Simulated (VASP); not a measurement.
Crystal: CoSi.

```
Co Si
1.0
     4.44500    0.00000    0.00000
     0.00000    4.44500    0.00000
     0.00000    0.00000    4.44500
Co Si
4 4
Direct
  0.14000 0.14000 0.14000
  0.36000 0.86000 0.64000
  0.64000 0.36000 0.86000
  0.86000 0.64000 0.36000
  0.84300 0.84300 0.84300
  0.65700 0.15700 0.34300
  0.34300 0.65700 0.15700
  0.15700 0.34300 0.65700
```

- Program: VASP 6.6.1
- Task: relaxation of the atoms
- Functional: PBE
- Potentials or basis: VASP PAW PBE potentials, release 64 (Co, Si)
- Cutoff: 520 eV
- k mesh: 8 × 8 × 8
- Occupations: gaussian, width 0.03 eV
- Spin: no spin polarisation

At the start: pressure -1.4 GPa; volume 10.98 Å³/atom.

How do energy, volume and symmetry change on relaxing?

Over 5 steps the energy falls by 2.3 meV/atom; space group P2_13 (No. 198, to 0.1 Å) before and after.

The path:
| step | energy change (eV) | largest force (eV/Å) | pressure (GPa) |
| --- | --- | --- | --- |
| 1 | 0.0000 | 0.2541 | -1.42 |
| 2 | -0.0104 | 0.1651 | -1.77 |
| 3 | -0.0174 | 0.0745 | -2.06 |
| 4 | -0.0183 | 0.0153 | -2.15 |
| 5 | -0.0183 | 0.0009 | -2.20 |

Final structure:
```cif
data_structure
_symmetry_space_group_name_H-M 'P 1'
_symmetry_Int_Tables_number 1
_cell_length_a 4.4450
_cell_length_b 4.4450
_cell_length_c 4.4450
_cell_angle_alpha 90.000
_cell_angle_beta 90.000
_cell_angle_gamma 90.000
_cell_volume 87.82
loop_
_atom_site_label
_atom_site_type_symbol
_atom_site_fract_x
_atom_site_fract_y
_atom_site_fract_z
_atom_site_occupancy
Co1 Co 0.14466 0.14466 0.14466 1
Co2 Co 0.35534 0.85534 0.64466 1
Co3 Co 0.64466 0.35534 0.85534 1
Co4 Co 0.85534 0.64466 0.35534 1
Si1 Si 0.84307 0.84307 0.84307 1
Si2 Si 0.65693 0.15693 0.34307 1
Si3 Si 0.34307 0.65693 0.15693 1
Si4 Si 0.15693 0.34307 0.65693 1
```

Caveat: the run has no spin polarisation.

Run time: the PBE relaxation behind this (8 atoms in its input) took 3.4 min (wall time) on one MPI rank of Intel Xeon Platinum 8488C (Sapphire Rapids). Command: `mpirun -np 1 vasp_std > vasp.out`. The host was shared with other jobs.
